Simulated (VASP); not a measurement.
Set up this calculation in VASP 6.6.1, as the native input.

- Task: electric field gradients
- Functional: PBEsol
- Potentials or basis: VASP PAW PBE potentials, release 64 (Ti_sv, B)
- Cutoff: 520 eV
- k mesh: 15 × 15 × 13
- Occupations: fermi-dirac, width 0.08 eV
- Spin: no spin polarisation
- Dipole correction: no
- Further INCAR settings: ALGO = Normal; EDIFF = 1e-08; NBANDS = 16

The structure of TiB2 lies in POSCAR:

```
TiB2
1.0
    3.0392620569      0.0000000000      0.0000000000
   -1.5196310285      2.6320781501      0.0000000000
    0.0000000000      0.0000000000      3.2391256602
Ti B
1 2
Direct
    0.0000000000      0.0000000000      0.0000000000
    0.3333333333      0.6666666667      0.5000000000
    0.6666666667      0.3333333333      0.5000000000
```

These files were run (other wordings do the same):

INCAR

```
SYSTEM = TiB2
ALGO = Normal
EDIFF = 1E-8
ENCUT = 520
GGA = PS
ISIF = 2
ISMEAR = -1
LASPH = .TRUE.
LCHARG = .FALSE.
LEFG = .TRUE.
LREAL = .FALSE.
LWAVE = .FALSE.
NBANDS = 16
NELM = 80
PREC = Accurate
SIGMA = 0.08
```

KPOINTS

```
k-points
0
G
  15 15 13
  0 0 0
```

Potentials or basis: VASP PAW PBE potentials, release 64 (Ti_sv, B).

Launch:

```sh
$ cat potpaw_PBE.64/Ti_sv/POTCAR potpaw_PBE.64/B/POTCAR > POTCAR
$ mpirun -np 1 vasp_std > vasp.out
```

It gave:

| Item | Value |
| --- | --- |
| Pressure | -7.2 GPa |
| Band gap on the k mesh | zero (bands 9 and 10 overlap by 0.46 eV) |
| Largest electric field gradient by atom | Ti +18.5; B +4.7 V/Å² |

Caveat: the cell stands under tension; without QUAD_EFG the Cq values of the log hold for a quadrupole moment of 1 mb, not for the nuclei; the PAW data sets were made with another functional, which shifts forces and pressure a little.

Run time: 44 s on 1 thread of Intel(R) Xeon(R) Platinum 8488C (Sapphire Rapids), on a shared host, peak memory 0.19 GiB.
